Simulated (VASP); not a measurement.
Crystal: N.

```
N
1.0
     5.81510    0.00000    0.00000
     0.00000    5.81510    0.00000
     0.00000    0.00000    5.81510
N
8
Direct
  0.04586 0.45414 0.54586
  0.45414 0.54586 0.04586
  0.54586 0.04586 0.45414
  0.95414 0.95414 0.95414
  0.93610 0.56390 0.43610
  0.56390 0.43610 0.93610
  0.43610 0.93610 0.56390
  0.06390 0.06390 0.06390
```

Base run:

```yaml
Program: VASP 6.6.1
Functional: PBEsol
Potentials_or_basis: VASP PAW PBE potentials, release 64 (N)
Cutoff: 520 eV
k_mesh: 5 × 5 × 5
Occupations: fermi-dirac, width 0.05 eV
Spin: no spin polarisation
```

Its results: band gap on the k mesh 7.40 eV (least direct gap 7.41 eV); pressure 1.0 GPa; largest force 0.904 eV/Å.

The run is repeated on the same cell with these changes: functional from PBEsol to r2SCAN. What comes out?

Band gap on the k mesh 8.13 eV (least direct gap 8.14 eV); pressure -0.1 GPa; largest force 0.196 eV/Å.

Caveats: the standard files for N, O and F lose accuracy on very short bonds; the PAW data sets were made with another functional, which shifts forces and pressure a little; an odd mesh through Γ misses points on the zone boundary, where band edges can lie; this functional lacks dispersion, which holds the molecules together, so the pressure and a relaxed volume are unreliable (at least some runs).

Wall times with 8 atoms in the input: PBEsol single point, 51 s; r2SCAN single point, 3.8 min. They ran on one MPI rank of AMD EPYC 7R43 (Zen 3). Launch command: `mpirun -np 1 vasp_std > vasp.out`. Each time covers all that its run computed. The hosts were shared, so the times are rough.
